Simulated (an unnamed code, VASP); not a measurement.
## Mo3W in VASP and in the unnamed code

```
Mo W
1.0
     5.49680    0.00000    0.00000
     0.00000    5.49680    0.00000
     0.00000    0.00000    5.49680
Mo W
6 2
Direct
  0.25000 0.00000 0.50000
  0.50000 0.75000 0.00000
  0.75000 0.00000 0.50000
  0.50000 0.25000 0.00000
  0.00000 0.50000 0.75000
  0.00000 0.50000 0.25000
  0.00000 0.00000 0.00000
  0.50000 0.50000 0.50000
```

Change from the starting cell: species swapped into the Zr3Au type (Pm-3n, No. 223).

Alike in both runs: task relaxation of cell and atoms; functional PBE; k mesh 4 × 4 × 4; occupations gaussian, width 0.1 eV; no spin polarisation.

|  | VASP | unnamed code |
| --- | --- | --- |
| version | VASP 6.6.1 | unnamed code |
| potentials or method | VASP PAW PBE potentials, release 64 (Mo_sv, W_sv), cutoff 500 eV | scalar-relativistic, plane waves, PAW |
| valence electrons in the cell | 112 | 112 |

```csv
,VASP,unnamed code,unnamed code less VASP
"gap on the k mesh at the Fermi level, each at its own relaxed structure (eV)",none,none,-
relaxed volume (Å³/atom),16.15,16.14,-0.003
relaxed cell length with the largest relative difference (Å),5.055,5.055,-0.0003
```

A gap of «none» marks a metal or a gap that the smearing closes.

Spin-orbit coupling is off throughout. Noted on VASP's run: the volume moved by over 15 %.

How long it took:

|  | VASP | unnamed code |
| --- | --- | --- |
| wall time | not given | 84 s |
| run on | 1 core | 1 thread |
| processor | AMD EPYC 7R13 (Zen 3) | Arm Neoverse N1 |
| launch command | `mpirun -np 1 vasp_std > vasp.out` | `dft run input.yaml --threads 1 --pin off --max-ram 2560MiB --backend cpu --events-out ev --progress --plain --runs-dir out` |

Each time is that of a single run on a shared host, so it is rough. The unnamed code's time covers its whole relaxation, of 6 steps. The unnamed code was a development build.
